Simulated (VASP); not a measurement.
# Ni in VASP: notebook

The runs below take Ni through single point, with PBE.

All numbers are computed with VASP 6.6.1; they aren't measurements. Logs are shortened: lines on timing, memory, paths and dates and some standing lists are left out, and cuts for length are marked.

**1. The cell of the first run**

Symmetry: Fm-3m, No. 225, cubic system. The conventional cell has a = 3.430 Å, b = 3.430 Å, c = 3.430 Å, α = 90.00°, β = 90.00°, γ = 90.00°. Ni (site symmetry m-3m) has 12 Ni at 2.43 Å within 3.2 Å.

**2. Single point, PBE, collinear spin, ferromagnetic start (strain -0.030 along x and y, -0.030 along z)**

INCAR

```
SYSTEM = Ni
PREC     = Accurate       ! precision mode
ENCUT    = 520            ! plane-wave cutoff, eV
EDIFF    = 1E-6           ! SCF threshold, eV
ISMEAR   = 0              ! smearing method
SIGMA    = 0.15           ! smearing width, eV
LREAL    = .False.        ! projectors in reciprocal space
LASPH    = .True.         ! aspherical terms in the spheres
NELM     = 150            ! most SCF steps
ALGO     = Normal         ! electronic algorithm
ISIF     = 2              ! what is computed and relaxed
LWAVE    = .False.        ! write WAVECAR
LCHARG   = .False.        ! write CHGCAR
ISPIN    = 2              ! spin polarisation
MAGMOM   = 0.81           ! initial moments
LORBIT   = 11             ! projections on sites
LMAXMIX  = 4              ! l up to which the mixer works
GGA      = PE             ! functional
NBANDS   = 15             ! bands
```

KPOINTS

```
Automatic mesh
0
Gamma
  22 22 22
  0 0 0
```

POSCAR

```
Ni
1.0
    0.0000000000      1.7149115000      1.7149115000
    1.7149115000      0.0000000000      1.7149115000
    1.7149115000      1.7149115000      0.0000000000
Ni
1
Direct
    0.0000000000      0.0000000000      0.0000000000
```

Potentials or basis: VASP PAW PBE potentials, release 64 (Ni).

Launch:

```bash
$ cat potpaw_PBE.64/Ni/POTCAR > POTCAR
$ mpirun -np 1 vasp_std > vasp.out
```

OUTCAR:

```text
SYSTEM = Ni
   PREC = Accurate
   ENCUT = 520
   EDIFF = 1E-6
   ISMEAR = 0
   LREAL = .False.
   LASPH = .True.
   NELM = 150
   ISIF = 2
   ISPIN = 2
   LORBIT = 11
   GGA = PE

 ion  position               nearest neighbor table
   1  0.000  0.000  0.000-

  LATTYP: Found a face centered cubic cell.
 ALAT       =     3.4298230000

  Lattice vectors:

 A1 = (   0.0000000000,   1.7149115000,   1.7149115000)
 A2 = (   1.7149115000,   0.0000000000,   1.7149115000)
 A3 = (   1.7149115000,   1.7149115000,   0.0000000000)

Analysis of symmetry for initial positions (statically):
=====================================================================
 Subroutine PRICEL returns:
 Original cell was already a primitive cell.

 Routine SETGRP: Setting up the symmetry group for a
 face centered cubic supercell.

 Subroutine GETGRP returns: Found 48 space group operations
 (whereof 48 operations were pure point group operations)
 out of a pool of 48 trial point group operations.

The static configuration has the point symmetry O_h .

Analysis of symmetry for dynamics (positions and initial velocities):
=====================================================================
 Subroutine PRICEL returns:
 Original cell was already a primitive cell.

 Routine SETGRP: Setting up the symmetry group for a
 face centered cubic supercell.

 Subroutine GETGRP returns: Found 48 space group operations
 (whereof 48 operations were pure point group operations)
 out of a pool of 48 trial point group operations.

The dynamic configuration has the point symmetry O_h .

Analysis of structural, dynamic, and magnetic symmetry:
=====================================================================
 Subroutine PRICEL returns:
 Original cell was already a primitive cell.

 Routine SETGRP: Setting up the symmetry group for a
 face centered cubic supercell.

 Subroutine GETGRP returns: Found 48 space group operations
 (whereof 48 operations were pure point group operations)
 out of a pool of 48 trial point group operations.

The overall configuration has the point symmetry O_h .

 Subroutine INISYM returns: Found 48 space group operations
 (whereof 48 operations are pure point group operations),
 and found     1 'primitive' translations

----------------------------------------------------------------------------------------

                                     Primitive cell

  volume of cell :      10.0868

  direct lattice vectors                    reciprocal lattice vectors
     0.000000000  1.714911500  1.714911500    -0.291560235  0.291560235  0.291560235
     1.714911500  0.000000000  1.714911500     0.291560235 -0.291560235  0.291560235
[... 119 lines left out ...]
 NGX is ok and might be reduce to    18

 number of electron      10.0000000 magnetization       0.8100000

 number of electron       9.9999990 magnetization       0.6112932

 Free energy of the ion-electron system (eV)
  ---------------------------------------------------
  ext. energy  EPLUGINS =         0.00000000
  ---------------------------------------------------
  free energy    TOTEN  =        -5.43752189 eV

  energy without entropy =       -5.41891646  energy(sigma->0) =       -5.42821918

 E-fermi :  10.4870     XC(G=0): -13.7084

 val. band max:       10.4845205201   @ k =   0.4545   0.0909   0.0455
 cond. band min:      10.4888991947   @ k =  -0.4091   0.1818   0.0000
 fundamental gap:      0.0043786745
 Fermi energy:        10.4870015960

 spin component 1

 k-point     1 :       0.0000    0.0000    0.0000
  band No.  band energies     occupation
      1       0.9405      1.00000
      2       7.8654      1.00000
      3       7.8654      1.00000
      4       7.8654      1.00000
      5       9.1677      1.00000
      6       9.1677      1.00000
      7      34.8539      0.00000
      8      39.3143      0.00000
      9      39.3143      0.00000
     10      39.3143      0.00000
     11      42.5429      0.00000
     12      42.5429      0.00000
     13      42.5429      0.00000
     14      45.2895      0.00000
[... 403 lines left out ...]
      4       9.2810      1.00000
      5       9.8708      1.00000
      6      10.6099      0.12337
      7      16.9777      0.00000
      8      32.9172      0.00000
      9      35.5383      0.00000
     10      36.2345      0.00000
     11      39.8310      0.00000
     12      40.5356      0.00000
     13      46.5934      0.00000
     14      55.9664      0.00000
     15      57.8999      0.00000

 [... further k-points ...]

 spin component 2

 k-point     1 :       0.0000    0.0000    0.0000
  band No.  band energies     occupation
      1       0.9139      1.00000
      2       8.5962      1.00000
      3       8.5962      1.00000
      4       8.5962      1.00000
      5       9.7447      1.00000
      6       9.7447      1.00000
      7      34.7091      0.00000
      8      39.2931      0.00000
      9      39.2931      0.00000
     10      39.2931      0.00000
     11      42.6528      0.00000
     12      42.6528      0.00000
     13      42.6528      0.00000
     14      45.1787      0.00000
[... 403 lines left out ...]
      4       9.5628      1.00000
      5      10.6108      0.12160
      6      11.0571      0.00000
      7      17.3780      0.00000
      8      32.8217      0.00000
      9      35.6090      0.00000
     10      36.3206      0.00000
     11      39.8866      0.00000
     12      40.5757      0.00000
     13      46.7351      0.00000
     14      57.2443      0.00000
     15      57.9872      0.00000

 [... further k-points ...]
[... 5 lines left out ...]
  --------------------------------------------------------------------------------------
  -------------------------------------------------------------------------------------
  Total        1.1400444      1.1400444      1.1400444     -0.0000000     -0.0000000     -0.0000000
  in kB      181.0828021    181.0828021    181.0828021     -0.0000000     -0.0000000     -0.0000000
  external PRESSURE =     181.0828021 kB  Pullay stress =       0.0000000 kB

 VOLUME and BASIS-vectors are now :
 -----------------------------------------------------------------------------
  energy-cutoff  :      520.00
  volume of cell :       10.09
      direct lattice vectors                 reciprocal lattice vectors
     0.000000000  1.714911500  1.714911500    -0.291560235  0.291560235  0.291560235
     1.714911500  0.000000000  1.714911500     0.291560235 -0.291560235  0.291560235
     1.714911500  1.714911500  0.000000000     0.291560235  0.291560235 -0.291560235

 POSITION                                       TOTAL-FORCE (eV/Angst)
 -----------------------------------------------------------------------------------
      0.00000      0.00000      0.00000        -0.000000     -0.000000      0.000000
 -----------------------------------------------------------------------------------
    total drift:                                0.000000     -0.000000      0.000000

  FREE ENERGIE OF THE ION-ELECTRON SYSTEM (eV)
  ---------------------------------------------------
  free  energy   TOTEN  =        -5.4375218886 eV

  energy  without entropy=       -5.4189164637  energy(sigma->0) =       -5.42821918

 total charge

# of ion       s       p       d       tot
------------------------------------------
    1        0.532   0.569   8.354   9.455

 magnetization (x)

# of ion       s       p       d       tot
------------------------------------------
    1       -0.006  -0.025   0.648   0.616
```

OSZICAR:

```text
N       E                     dE             d eps       ncg     rms          rms(c)
DAV:   1     0.329357468034E+02    0.32936E+02   -0.41549E+03 21000   0.873E+02
DAV:   2    -0.506697263323E+01   -0.38003E+02   -0.35337E+02 22200   0.165E+02
DAV:   3    -0.645166694301E+01   -0.13847E+01   -0.13707E+01 24139   0.305E+01
DAV:   4    -0.645910267459E+01   -0.74357E-02   -0.74346E-02 24375   0.215E+00
DAV:   5    -0.645917061984E+01   -0.67945E-04   -0.67942E-04 24620   0.183E-01    0.107E+01
DAV:   6    -0.570124867726E+01    0.75792E+00   -0.11816E+01 28571   0.385E+01    0.532E+00
DAV:   7    -0.545761816466E+01    0.24363E+00   -0.17722E+00 25501   0.135E+01    0.221E+00
DAV:   8    -0.544003174355E+01    0.17586E-01   -0.23411E-02 26994   0.109E+00    0.960E-01
DAV:   9    -0.543790353539E+01    0.21282E-02   -0.15255E-03 32759   0.234E-01    0.256E-01
DAV:  10    -0.543753717525E+01    0.36636E-03   -0.29883E-04 33025   0.934E-02    0.509E-02
DAV:  11    -0.543752136426E+01    0.15811E-04   -0.58081E-05 30559   0.556E-02    0.273E-02
DAV:  12    -0.543752188862E+01   -0.52436E-06   -0.91239E-07 18757   0.902E-03
   1 F= -.54375219E+01 E0= -.54282192E+01  d E =-.186054E-01  mag=     0.6116
```

stdout:

```text
POSCAR found type information on POSCAR Ni
 POSCAR found :  1 types and       1 ions
 scaLAPACK will be used
 LDA part: xc-table for (Slater+PW92), standard interpolation
 POSCAR, INCAR and KPOINTS ok, starting setup
 FFT: planning ... GRIDC
 FFT: planning ... GRID_SOFT
 FFT: planning ... GRID
 WAVECAR not read
 entering main loop
```

Run time: 2.1 min. Hardware: 1 thread of Oxide Virtual Turin-like, shared host; peak memory 0.15 GiB.

Results:

```yaml
Free_energy: -5.4375 eV
Pressure: 18.1 GPa
Net_moment: 0.61 μB per cell
Site_moments: Ni +0.62 μB
Valence_electrons_inside_the_program's_atomic_spheres: Ni 9.46
```

Caveat: the cell differs from its parent crystal (strain -0.030 along x and y, -0.030 along z); the cell stands under pressure.

**3. Single point, PBE, collinear spin, ferromagnetic start (strain +0.030 along x and y, +0.030 along z)**

INCAR

```
SYSTEM = Ni
PREC = Accurate
ENCUT = 520
EDIFF = 1E-6
ISMEAR = 0
SIGMA = 0.15
LREAL = .FALSE.
LASPH = .TRUE.
NELM = 150
ALGO = Normal
ISIF = 2
LWAVE = .FALSE.
LCHARG = .FALSE.
ISPIN = 2
MAGMOM = 0.81
LORBIT = 11
LMAXMIX = 4
GGA = PE
NBANDS = 15
```

KPOINTS

```
Automatic mesh
0
G
  22 22 22
  0 0 0
```

POSCAR

```
Ni
1.0
    0.0000000000      1.8209885000      1.8209885000
    1.8209885000      0.0000000000      1.8209885000
    1.8209885000      1.8209885000      0.0000000000
Ni
1
Direct
    0.0000000000      0.0000000000      0.0000000000
```

Potentials or basis: VASP PAW PBE potentials, release 64 (Ni).

Launch:

```bash
$ cat potpaw_PBE.64/Ni/POTCAR > POTCAR
$ mpirun -np 1 vasp_std > vasp.out
```

It took 2.2 min on 1 thread of Oxide Virtual Turin-like, shared host; peak memory 0.17 GiB.

Results (log left out):

```yaml
Free_energy: -5.4163 eV
Pressure: -15.6 GPa
Net_moment: 0.65 μB per cell
Site_moments: Ni +0.68 μB
Valence_electrons_inside_the_program's_atomic_spheres: Ni 9.14
```

Levels at points of the mesh, in eV from the Fermi level:
Spin up:
| k point | band 3 | band 4 | band 5 | band 6 | band 7 | band 8 |
| --- | --- | --- | --- | --- | --- | --- |
| (0.00, 0.00, 0.00) | -2.21 | -2.21 | -1.19 | -1.19 | 22.83 | 25.89 |
| (0.50, 0.00, 0.00) | -2.18 | -0.64 | -0.64 | -0.10 | 4.95 | 21.38 |
| (0.50, 0.50, 0.00) | -0.58 | -0.54 | -0.54 | 2.40 | 8.32 | 13.88 |
Spin down:
```csv
k point,band 2,band 3,band 4,band 5,band 6,band 7,band 8,band 9
"(0.00, 0.00, 0.00)",-1.42,-1.42,-1.42,-0.58,-0.58,22.64,25.88,25.88
"(0.50, 0.00, 0.00)",-1.53,-1.53,-0.18,0.14,0.14,5.38,21.21,22.98
"(0.50, 0.50, 0.00)",-3.05,0.05,0.35,0.35,2.34,8.56,13.88,13.88
```

Caveat: the cell differs from its parent crystal (strain +0.030 along x and y, +0.030 along z); the cell stands under tension.

**4. Single point, PBE, collinear spin, ferromagnetic start (strain -0.030 along x and y, -0.015 along z)**

INCAR

```
SYSTEM = Ni
ALGO = Normal
EDIFF = 1E-6
ENCUT = 520
GGA = PE
ISIF = 2
ISMEAR = 0
ISPIN = 2
LASPH = .TRUE.
LCHARG = .FALSE.
LMAXMIX = 4
LORBIT = 11
LREAL = .FALSE.
LWAVE = .FALSE.
MAGMOM = 0.81
NBANDS = 15
NELM = 150
PREC = Accurate
SIGMA = 0.15
```

KPOINTS

```
k-points
0
G
  22 22 22
  0 0 0
```

POSCAR

```
Ni
1.0
    0.0000000000      1.7149115000      1.7414307500
    1.7149115000      0.0000000000      1.7414307500
    1.7149115000      1.7149115000      0.0000000000
Ni
1
Direct
    0.0000000000      0.0000000000      0.0000000000
```

Launch:

```bash
$ cat potpaw_PBE.64/Ni/POTCAR > POTCAR
$ mpirun -np 1 vasp_std > vasp.out
```

Wall time 5 min (1 thread of Oxide Virtual Turin-like, shared host); peak memory 0.25 GiB.

The run converged. Its results:

- Free energy: -5.4525 eV
- Pressure: 14.0 GPa
- Net moment: 0.62 μB per cell
- Site moments: Ni +0.62 μB
- Valence electrons inside the program's atomic spheres: Ni 9.42

Stress tensor (GPa, compression positive):
```
14.72  0.00  0.00
 0.00 14.72  0.00
 0.00  0.00 12.54
```

Levels at points of the mesh, in eV from the Fermi level:
Spin up:
```csv
k point,band 3,band 4,band 5,band 6,band 7,band 8
"(0.00, 0.00, 0.00)",-2.55,-2.55,-1.36,-1.25,24.24,28.44
"(0.50, 0.00, 0.00)",-2.52,-0.60,-0.56,-0.40,6.12,22.66
"(0.50, 0.50, 0.00)",-0.52,-0.43,-0.43,2.24,9.50,15.67
"(0.50, 0.00, 0.50)",-0.53,-0.46,-0.39,2.62,9.92,15.26
```
Spin down:
```csv
k point,band 2,band 3,band 4,band 5,band 6,band 7,band 8,band 9
"(0.00, 0.00, 0.00)",-1.91,-1.81,-1.81,-0.78,-0.67,24.09,28.41,28.63
"(0.50, 0.00, 0.00)",-2.02,-1.91,-0.45,0.15,0.19,6.54,22.53,25.61
"(0.50, 0.50, 0.00)",-3.90,0.08,0.41,0.41,2.21,9.75,15.68,15.68
"(0.50, 0.00, 0.50)",-3.92,0.07,0.38,0.46,2.59,10.16,15.27,15.30
```

Caveat: the cell differs from its parent crystal (strain -0.030 along x and y, -0.015 along z); the cell stands under pressure.

(Continued in part 2 of 2.)
